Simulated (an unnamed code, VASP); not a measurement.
**SnP4: VASP beside the unnamed code**

INCAR

```
SYSTEM = SnP4
PREC = Accurate ; ENCUT = 600
EDIFF = 1E-6 ; ISMEAR = 0
SIGMA = 0.1 ; LREAL = .FALSE.
LASPH = .TRUE. ; NELM = 100
ALGO = Normal ; ISIF = 3
LWAVE = .FALSE. ; LCHARG = .FALSE.
GGA = PE ; IBRION = 2
NSW = 100 ; EDIFFG = -0.01
```

Contents of KPOINTS:

```
Automatic mesh
0
G
  10 10 10
  0 0 0
```

The input POSCAR:

```
SnP4
1.0
   -3.0317499335      3.0317499335      3.0317499335
    3.0317499335     -3.0317499335      3.0317499335
    3.0317499335      3.0317499335     -3.0317499335
Sn P
1 4
Direct
    0.0000000000      0.0000000000      0.0000000000
    0.5000000000      0.5000000000      0.5000000000
    0.5000000000      0.0000000000      0.0000000000
    0.0000000000      0.0000000000      0.5000000000
    0.0000000000      0.5000000000      0.0000000000
```

Input for the unnamed code:

```yaml
crystal:
  lattice:
    - [-3.0317499335, 3.0317499335, 3.0317499335]
    - [3.0317499335, -3.0317499335, 3.0317499335]
    - [3.0317499335, 3.0317499335, -3.0317499335]
  atoms:
    - { symbol: Sn, position: [0.0, 0.0, 0.0] }
    - { symbol: P, position: [0.5, 0.5, 0.5] }
    - { symbol: P, position: [0.5, 0.0, 0.0] }
    - { symbol: P, position: [0.0, 0.0, 0.5] }
    - { symbol: P, position: [0.0, 0.5, 0.0] }
basis:
  ecutwfc: 420
kpoints:
  mp_grid: { grid: [10, 10, 10] }
hamiltonian:
  xc: pbe
scf:
  occupations: { method: gaussian, width: 0.1 }
output:
  forces: true
  stress: true
  eigenvalues: true
relax:
  adjacent_minimum: "off"
  f_tol: 0.01
  max_steps: 80
  cell: { stress_tol: 0.05 }
```

Change from the starting cell: species swapped into the Hg4Pt type (Im-3m, No. 229).

Alike in both runs: task relaxation of cell and atoms; functional PBE; k mesh 10 × 10 × 10; occupations gaussian, width 0.1 eV; no spin polarisation.

|  | VASP | unnamed code |
| --- | --- | --- |
| version | VASP 6.6.1 | unnamed code |
| potentials or method | VASP PAW PBE potentials, release 64 (Sn_d, P) | scalar-relativistic, plane waves, PAW |
| plane-wave cutoff (eV) | 600 | 420 |
| valence electrons in the cell | 34 | 34 |

VASP gave:

* gap on the k mesh at the Fermi level, each at its own relaxed structure (eV): none
* relaxed volume (Å³/atom): 22.40
* relaxed length of the cell vector where the two differ most in proportion (Å): 5.260

**Question.** Estimate the unnamed code's values.

**Answer.** gap on the k mesh at the Fermi level, each at its own relaxed structure (eV): none; relaxed volume (Å³/atom): 22.39; relaxed length of the cell vector where the two differ most in proportion (Å): 5.259.

A gap of «none» marks a metal or a gap that the smearing closes.

Noted on VASP's run: too few bands were computed for a metal, which touches its energy and stress.

Run times:

|  | VASP | unnamed code |
| --- | --- | --- |
| wall time | not given | 75 s |
| run on | 1 core | 1 thread |
| processor | AMD EPYC 9R45 (Zen 5) | Intel Xeon at 2.5 GHz (Skylake/Cascade Lake) |
| launch command | `mpirun -np 1 vasp_std > vasp.out` | `dft run input.yaml --threads 1 --pin off --max-ram 2560MiB --backend cpu --events-out ev --progress --plain --runs-dir out` |

Each run was timed once on a shared host, so it is rough. The unnamed code's time covers its whole relaxation, of 4 steps. The unnamed code was a development build.
